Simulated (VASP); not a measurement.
# Nb4N in VASP: a series of runs

The runs below take Nb4N through single point, with PBE.

Everything below comes from runs of VASP 6.6.1. Logs are shortened: lines on timing, memory, paths and dates and some standing lists are left out, and cuts for length are marked.

## 1. The cell of the first run

The cell holds a slab with vacuum, 5 atoms: a = 3.311 Å, b = 3.311 Å, c = 21.799 Å, α = 90.00°, β = 90.00°, γ = 90.00°.

## 2. Single point, PBE, collinear spin, ferromagnetic start

The input, INCAR:

```
ALGO = Normal
DIPOL = 0.5 0.5 0.348
EDIFF = 1E-6
ENCUT = 520
GGA = PE
IDIPOL = 3
ISIF = 2
ISMEAR = 0
ISPIN = 2
LASPH = True
LCHARG = True
LDIPOL = True
LELF = True
LMAXMIX = 4
LORBIT = 11
LREAL = False
LVACPOTAV = True
LVHAR = True
LWAVE = False
MAGMOM = 0 0 0 0 3
NBANDS = 40
NELM = 150
PREC = Accurate
SIGMA = 0.1
```

The input, KPOINTS:

```
k-points
0
Gamma
  8 8 1
```

The input, POSCAR:

```
Nb4N
1.0
    3.3111160015      0.0000000000      0.0000000000
    0.0000000000      3.3111160015      0.0000000000
    0.0000000000      0.0000000000     21.7993006655
Nb N
4 1
Direct
    0.5000000000      0.5000000000      0.1834921249
    0.0000000000      0.0000000000      0.2594375887
    0.5000000000      0.5000000000      0.3336918596
    0.0000000000      0.0000000000      0.4036505941
    0.1250000000      0.1250000000      0.5600776306
```

Potentials or basis: VASP PAW PBE potentials, release 64 (Nb_sv, N).

Command:

```
> cat potpaw_PBE.64/Nb_sv/POTCAR potpaw_PBE.64/N/POTCAR > POTCAR
> mpirun -np 1 vasp_std > vasp.out
```

OUTCAR:

```text
EDIFF = 1E-6
   ENCUT = 520
   GGA = PE
   ISIF = 2
   ISMEAR = 0
   ISPIN = 2
   LASPH = True
   LORBIT = 11
   LREAL = False
   NELM = 150
   PREC = Accurate

 ion  position               nearest neighbor table
   1  0.500  0.500  0.183-   2 2.87   2 2.87   2 2.87   2 2.87
   2  0.000  0.000  0.259-   3 2.85   3 2.85   3 2.85   3 2.85   1 2.87   1 2.87   1 2.87   1 2.87

   3  0.500  0.500  0.334-   4 2.79   4 2.79   4 2.79   4 2.79   2 2.85   2 2.85   2 2.85   2 2.85

   4  0.000  0.000  0.404-   3 2.79   3 2.79   3 2.79   3 2.79
   5  0.125  0.125  0.560-

  LATTYP: Found a simple tetragonal cell.
 ALAT       =     3.3111160015
 C/A-ratio  =     6.5836716852

  Lattice vectors:

 A1 = (   3.3111160015,   0.0000000000,   0.0000000000)
 A2 = (   0.0000000000,   3.3111160015,   0.0000000000)
 A3 = (   0.0000000000,   0.0000000000,  21.7993006655)

Analysis of symmetry for initial positions (statically):
=====================================================================
 Subroutine PRICEL returns:
 Original cell was already a primitive cell.

 Routine SETGRP: Setting up the symmetry group for a
 simple tetragonal supercell.

 Subroutine GETGRP returns: Found  2 space group operations
 (whereof  2 operations were pure point group operations)
 out of a pool of 16 trial point group operations.

The static configuration has the point symmetry C_1h.

Analysis of symmetry for dynamics (positions and initial velocities):
=====================================================================
 Subroutine PRICEL returns:
 Original cell was already a primitive cell.

 Routine SETGRP: Setting up the symmetry group for a
 simple tetragonal supercell.

 Subroutine GETGRP returns: Found  2 space group operations
 (whereof  2 operations were pure point group operations)
 out of a pool of 16 trial point group operations.

The dynamic configuration has the point symmetry C_1h.

Analysis of structural, dynamic, and magnetic symmetry:
=====================================================================
 Subroutine PRICEL returns:
 Original cell was already a primitive cell.

 Routine SETGRP: Setting up the symmetry group for a
 simple tetragonal supercell.

 Subroutine GETGRP returns: Found  2 space group operations
 (whereof  2 operations were pure point group operations)
 out of a pool of 16 trial point group operations.

The overall configuration has the point symmetry C_1h.

 Subroutine INISYM returns: Found  2 space group operations
 (whereof  2 operations are pure point group operations),
 and found     1 'primitive' translations

----------------------------------------------------------------------------------------

                                     Primitive cell

  volume of cell :     238.9964

  direct lattice vectors                    reciprocal lattice vectors
     3.311116001  0.000000000  0.000000000     0.302012977  0.000000000  0.000000000
     0.000000000  3.311116001  0.000000000     0.000000000  0.302012977  0.000000000
     0.000000000  0.000000000 21.799300665     0.000000000  0.000000000  0.045873031

  length of vectors
     3.311116001  3.311116001 21.799300665     0.302012977  0.302012977  0.045873031

  position of ions in fractional coordinates (direct lattice)
     0.500000000  0.500000000  0.183492125
     0.000000000  0.000000000  0.259437589
     0.500000000  0.500000000  0.333691860
     0.000000000  0.000000000  0.403650594
     0.125000000  0.125000000  0.560077631

  ion indices of the primitive-cell ions
   primitive index   ion index
                 1           1
                 2           2
                 3           3
                 4           4
                 5           5

----------------------------------------------------------------------------------------

 KPOINTS: k-points

[... 24 lines left out ...]
  0.000000  0.000000  0.000000      1.000000
  0.125000  0.000000  0.000000      4.000000
  0.250000  0.000000  0.000000      4.000000
  0.375000  0.000000  0.000000      4.000000
  0.500000  0.000000  0.000000      2.000000
  0.125000  0.125000  0.000000      2.000000
[... 13 lines left out ...]
  0.500000  0.375000  0.000000      4.000000
  0.500000  0.500000  0.000000      1.000000
   k-points           NKPTS =     21   k-points in BZ     NKDIM =     21   number of bands    NBANDS=     40
   number of dos      NEDOS =    301   number of ions     NIONS =      5
   total plane-waves  NPLWV = 127008
   dimension x,y,z NGX =    28 NGY =   28 NGZ =  162
   dimension x,y,z NGXF=    56 NGYF=   56 NGZF=  324
   ions per type =               4   1
   NGX,Y,Z   is equivalent  to a cutoff of  14.06, 14.06, 12.35 a.u.
   NGXF,Y,Z  is equivalent  to a cutoff of  28.12, 28.12, 24.71 a.u.
 SYSTEM =  unknown system
   PREC   = accura    normal or accurate (medium, high low for compatibility)
   ISTART =      0    job   : 0-new  1-cont  2-samecut
   ICHARG =      2    charge: 1-file 2-atom 10-const
   ISPIN  =      2    spin polarized calculation?
   LNONCOLLINEAR =      F non collinear calculations
   LSORBIT =      F    spin-orbit coupling
   LASPH  =      T    aspherical Exc in radial PAW
   ENCUT  =  520.0 eV  38.22 Ry    6.18 a.u.   6.16  6.16 40.53*2*pi/ulx,y,z
   NELM   =    150;   NELMIN=  2; NELMDL= -5     # of ELM steps
   EDIFF  = 0.1E-05   stopping-criterion for ELM
   LREAL  =      F    real-space projection
   EDIFFG = 0.1E-04   stopping-criterion for IOM
   NSW    =      0    number of steps for IOM
   IBRION =     -1    ionic relax: 0-MD 1-quasi-New 2-CG
   NFREE  =      0    steps in history (QN), initial steepest desc. (CG)
   ISIF   =      2    stress and relaxation
   ISYM   =      2    0-nonsym 1-usesym 2-fastsym
   POTIM  = 0.5000    time-step for ionic-motion
   TEBEG  =    0.0;   TEEND  =   0.0 temperature during run
   PSTRESS=    0.0 pullay stress
   NELECT =      57.0000    total number of electrons
   NUPDOWN=      -1.0000    fix difference up-down
   EMIN   =  10.00;   EMAX   =-10.00  energy-range for DOS
   EFERMI =   0.00;   METHOD = LEGACY
   ISMEAR =     0;   SIGMA  =   0.10  broadening in eV -4-tet -1-fermi 0-gaus
   EFERMI_NEDOS =   21; number of points for ismear=-14 and -15
   IALGO  =     38    algorithm
   IMIX   =      4    mixing-type and parameters
     AMIX     =   0.40;   BMIX     =  1.00
     AMIX_MAG =   1.60;   BMIX_MAG =  1.00
  volume/ion in A,a.u.               =      47.80       322.57
  Fermi-wavevector in a.u.,A,eV,Ry     =   1.015241  1.918528 14.023731  1.030715
  Thomas-Fermi vector in A             =   2.148516
   LORBIT       =     11    0 simple, 1 ext, 2 COOP (PROOUT), +10 PAW based schemes
   GGA     = PE    functional components
   LHFCALC =     F    Hartree Fock is set to
   AEXX    =    0.0000 exact exchange contribution
   IVDW    =     0    specifies the selected vdW correction
   LEPSILON=     F    determine dielectric tensor
   LRPA    =     F    only Hartree local field effects (RPA)
 spin polarized calculation
 Gauss-broadening in eV      SIGMA  =   0.10
  energy-cutoff  :      520.00
  volume of cell :      239.00
 maximum number of plane-waves:      6480
 NGX is ok and might be reduce to    28

 dipolmoment           0.000000      0.000000     -0.298502 electrons x Angstroem

 number of electron      57.0000002 magnetization       2.0463233

 dipolmoment           0.000000      0.000000      0.129187 electrons x Angstroem

 Free energy of the ion-electron system (eV)
  ---------------------------------------------------
  ext. energy  EPLUGINS =         0.00000000
  ---------------------------------------------------
  free energy    TOTEN  =       -40.71140102 eV

  energy without entropy =      -40.67494717  energy(sigma->0) =      -40.69317410

 E-fermi :   0.6453     XC(G=0):  -5.4700

 val. band max:        0.6444497124   @ k =   0.3750   0.1250   0.0000
 cond. band min:       0.6465463168   @ k =   0.1250   0.0000   0.0000
 fundamental gap:      0.0020966044
 Fermi energy:         0.6453067062

 spin component 1

 k-point     1 :       0.0000    0.0000    0.0000
  band No.  band energies     occupation
      1     -54.3881      1.00000
      2     -54.3266      1.00000
      3     -53.8745      1.00000
      4     -53.6015      1.00000
      5     -30.5370      1.00000
      6     -30.4594      1.00000
[... 892 lines left out ...]
     39       4.0408      0.00000
     40       4.0622      0.00000
 Fermi energy:         0.6453067062

 spin component 2

 k-point     1 :       0.0000    0.0000    0.0000
  band No.  band energies     occupation
      1     -54.5719      1.00000
      2     -54.5045      1.00000
      3     -53.8614      1.00000
      4     -53.5843      1.00000
      5     -30.7505      1.00000
      6     -30.6859      1.00000
[... 892 lines left out ...]
     39       4.0093      0.00000
     40       4.0594      0.00000

------------------------ aborting loop because EDIFF is reached ----------------------------------------

  FORCE on cell =-STRESS in cart. coord.  units (eV):
  Direction    XX          YY          ZZ          XY          YZ          ZX
  --------------------------------------------------------------------------------------
  -------------------------------------------------------------------------------------
  Total       -3.7578345     -3.7578345     -2.7814552     -0.0123450     -0.1102161     -0.1102161
  in kB      -25.1916653    -25.1916653    -18.6462409     -0.0827578     -0.7388635     -0.7388636
  external PRESSURE =     -23.0098572 kB  Pullay stress =       0.0000000 kB

 VOLUME and BASIS-vectors are now :
 -----------------------------------------------------------------------------
  energy-cutoff  :      520.00
  volume of cell :      239.00
      direct lattice vectors                 reciprocal lattice vectors
     3.311116001  0.000000000  0.000000000     0.302012977  0.000000000  0.000000000
     0.000000000  3.311116001  0.000000000     0.000000000  0.302012977  0.000000000
     0.000000000  0.000000000 21.799300665     0.000000000  0.000000000  0.045873031

 POSITION                                       TOTAL-FORCE (eV/Angst)
 -----------------------------------------------------------------------------------
      1.65556      1.65556      4.00000        -0.001964     -0.001964      0.701516
      0.00000      0.00000      5.65556         0.002295      0.002295     -0.736580
      1.65556      1.65556      7.27425        -0.005431     -0.005431      0.028516
      0.00000      0.00000      8.79930         0.040507      0.040507      0.482934
      0.41389      0.41389     12.20930        -0.035407     -0.035407     -0.476386
 -----------------------------------------------------------------------------------
    total drift:                                0.000005      0.000005      0.000289

  FREE ENERGIE OF THE ION-ELECTRON SYSTEM (eV)
  ---------------------------------------------------
  free  energy   TOTEN  =       -40.7114010233 eV

  energy  without entropy=      -40.6749471725  energy(sigma->0) =      -40.69317410

 vacuum level on the upper side and lower side of the slab         6.479         4.347

 total charge

# of ion       s       p       d       tot
------------------------------------------
    1        2.211   5.943   2.429  10.584
    2        2.221   6.013   2.453  10.686
    3        2.227   6.010   2.515  10.753
    4        2.219   5.949   2.453  10.621
    5        1.359   1.925   0.000   3.284
--------------------------------------------------
tot         10.236  25.840   9.850  45.927

 magnetization (x)

# of ion       s       p       d       tot
------------------------------------------
    1       -0.004  -0.003  -0.276  -0.284
    2        0.001   0.000   0.030   0.031
    3        0.000   0.000   0.034   0.035
    4       -0.006  -0.004  -0.268  -0.278
    5        0.040   1.797   0.000   1.837
--------------------------------------------------
tot          0.031   1.791  -0.480   1.342
```

Wall time 32 min (1 thread of Intel Xeon 8259CL, shared host); peak memory 0.62 GiB.

What came out:

```
Free energy                                           : -40.7114 eV
Largest force                                         : 0.737 eV/Å
Net moment                                            : 2.05 μB per cell
Site moments                                          : Nb -0.28, +0.03, +0.04 (each value once); N +1.84 μB
Valence electrons inside the program's atomic spheres : Nb 10.58, 10.69, 10.75, 10.62; N 3.28
```

Forces in eV/Å, atoms in the order of the input:
```
Nb  -0.002 -0.002  0.702
Nb   0.002  0.002 -0.737
Nb  -0.005 -0.005  0.029
Nb   0.041  0.041  0.483
N   -0.035 -0.035 -0.476
```

## 3. Single point, PBE, collinear spin, ferromagnetic start

The input, INCAR:

```
SYSTEM = Nb4N
PREC = Accurate
ENCUT = 520
EDIFF = 1E-6
ISMEAR = 0
SIGMA = 0.1
LREAL = .FALSE.
LASPH = .TRUE.
NELM = 150
ALGO = Normal
ISIF = 2
LWAVE = .FALSE.
LCHARG = .FALSE.
ISPIN = 2
MAGMOM = 0 0 0 0 3
LORBIT = 11
LMAXMIX = 4
LDIPOL = .TRUE.
IDIPOL = 3
DIPOL = 0.5 0.5 0.330
GGA = PE
NBANDS = 40
```

The input, KPOINTS:

```
regular mesh
0
G
  8 8 1
  0 0 0
```

POSCAR, as its differences from that of step 2:

```diff
@@ -12,2 +12,2 @@
     0.0000000000      0.0000000000      0.4036505941
-    0.1250000000      0.1250000000      0.5600776306
+    0.3750000000      0.3750000000      0.4701664894
```

Potentials or basis: VASP PAW PBE potentials, release 64 (Nb_sv, N).

Command:

```
> cat potpaw_PBE.64/Nb_sv/POTCAR potpaw_PBE.64/N/POTCAR > POTCAR
> mpirun -np 1 vasp_std > vasp.out
```

Run time: 25 min. Hardware: 1 thread of Intel Xeon 8259CL, shared host; peak memory 0.62 GiB.

Results (log left out):

```yaml
Free_energy: -44.5985 eV
Largest_force: 5.902 eV/Å
Net_moment: 0.00 μB per cell
Valence_electrons_inside_the_program's_atomic_spheres: Nb 10.58, 10.69, 10.77, 10.50; N 3.36
```

Forces in eV/Å, atoms in the order of the input:
```
Nb   0.107  0.107  0.917
Nb  -0.015 -0.015 -0.836
Nb  -0.292 -0.292 -0.884
Nb   0.763  0.763  5.803
N   -0.564 -0.564 -4.999
```

Levels at points of the mesh, in eV from the Fermi level:
Spin up:
| k point | band 25 | band 26 | band 27 | band 28 | band 29 | band 30 | band 31 | band 32 | band 33 | band 34 |
| --- | --- | --- | --- | --- | --- | --- | --- | --- | --- | --- |
| (0.00, 0.00, 0.00) | -0.63 | 0.04 | 0.17 | 0.17 | 0.27 | 0.37 | 0.69 | 0.71 | 1.26 | 1.33 |
| (0.50, 0.00, 0.00) | -1.15 | -0.76 | -0.68 | -0.13 | 0.08 | 0.15 | 0.68 | 1.30 | 1.64 | 2.02 |
| (0.50, 0.50, 0.00) | -1.75 | -1.23 | -1.12 | 0.08 | 0.16 | 1.38 | 2.12 | 2.38 | 2.43 | 2.70 |
Spin down:
| k point | band 27 | band 28 | band 29 | band 30 | band 31 | band 32 |
| --- | --- | --- | --- | --- | --- | --- |
| (0.00, 0.00, 0.00) | 0.17 | 0.17 | 0.27 | 0.37 | 0.69 | 0.71 |
| (0.50, 0.00, 0.00) | -0.68 | -0.13 | 0.08 | 0.15 | 0.68 | 1.30 |
| (0.50, 0.50, 0.00) | -1.12 | 0.08 | 0.16 | 1.38 | 2.12 | 2.38 |
